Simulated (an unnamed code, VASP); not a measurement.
BAs in VASP and in the unnamed code

Contents of POSCAR:

```
BAs
1.0
    0.0000000000      2.4043183418      2.4043183418
    2.4043183418      0.0000000000      2.4043183418
    2.4043183418      2.4043183418      0.0000000000
As B
1 1
Direct
    0.7500000000      0.7500000000      0.7500000000
    0.0000000000      0.0000000000      0.0000000000
```

INCAR.step1

```
ALGO = Normal
EDIFF = 1E-5
ENCUT = 520
GGA = PE
ISIF = 2
ISMEAR = -1
LASPH = True
LCHARG = False
LREAL = False
LWAVE = True
NBANDS = 11
NELM = 100
PREC = Accurate
SIGMA = 0.05
```

Contents of INCAR.step2:

```
AEXX = 0.2
AGGAC = 0.81
AGGAX = 0.72
ALDAC = 0.19
ALGO = Normal
EDIFF = 1E-6
ENCUT = 520
GGA = B3
ISIF = 2
ISMEAR = -1
ISTART = 1
LASPH = True
LCHARG = False
LHFCALC = True
LREAL = False
LWAVE = False
NBANDS = 11
NELM = 100
PREC = Accurate
PRECFOCK = Normal
SIGMA = 0.05
```

KPOINTS

```
k-points
0
Gamma
  5 5 5
```

File input.yaml:

```yaml
crystal:
  lattice:
    - [0.0, 2.4043183418, 2.4043183418]
    - [2.4043183418, 0.0, 2.4043183418]
    - [2.4043183418, 2.4043183418, 0.0]
  atoms:
    - { symbol: As, position: [0.75, 0.75, 0.75] }
    - { symbol: B, position: [0.0, 0.0, 0.0] }
hamiltonian:
  xc: b3lyp
  pseudopotentials: { kind: paw }
kpoints:
  mp_grid: { grid: [5, 5, 5] }
scf:
  occupations: { method: fermi_dirac, width: 0.05 }
output:
  forces: true
  stress: true
  eigenvalues: true
```

Alike in both runs: task single point; functional B3LYP; k mesh 5 × 5 × 5; occupations fermi-dirac, width 0.05 eV; no spin polarisation.

|  | VASP | unnamed code |
| --- | --- | --- |
| version | VASP 6.6.1 | unnamed code |
| potentials or method | VASP PAW PBE potentials, release 64 (As, B) | unnamed-code PAW |
| plane-wave cutoff (eV) | 520 | 420 |
| valence electrons in the cell | 8 | 18 |

|  | VASP | unnamed code | unnamed code less VASP |
| --- | --- | --- | --- |
| gap on the k mesh at the Fermi level (eV) | 2.55 | 2.51 | -0.037 |
| least direct gap on the mesh (eV) | 4.61 | 4.58 | -0.036 |
| pressure (GPa) | 1.5 | 1.3 | -0.23 |

VASP's potentials were made for PBE, not for B3LYP. VASP's potentials hold 8 valence electrons a cell and the unnamed code's 18, so a difference there can come from the potentials and not from the codes.

The k mesh is coarse, so the values compare programs but aren't converged. Noted on the unnamed code's run: odd divisions of the mesh miss points on the zone boundary, where band edges often lie, so the gap on the mesh can be too wide.

Cost of the runs:

- unnamed code: 24 s of wall time on 2 threads of an Intel Xeon at 2.5 GHz (Skylake/Cascade Lake), started by `dft run input.yaml --threads 2 --pin off --max-ram 5632MiB --backend cpu --events-out ev --progress --plain --runs-dir out`.

Each run was timed once on a shared host, so it is rough. A time includes anything else that the run computed. The unnamed code was a development build. These times show the scale of the cost.
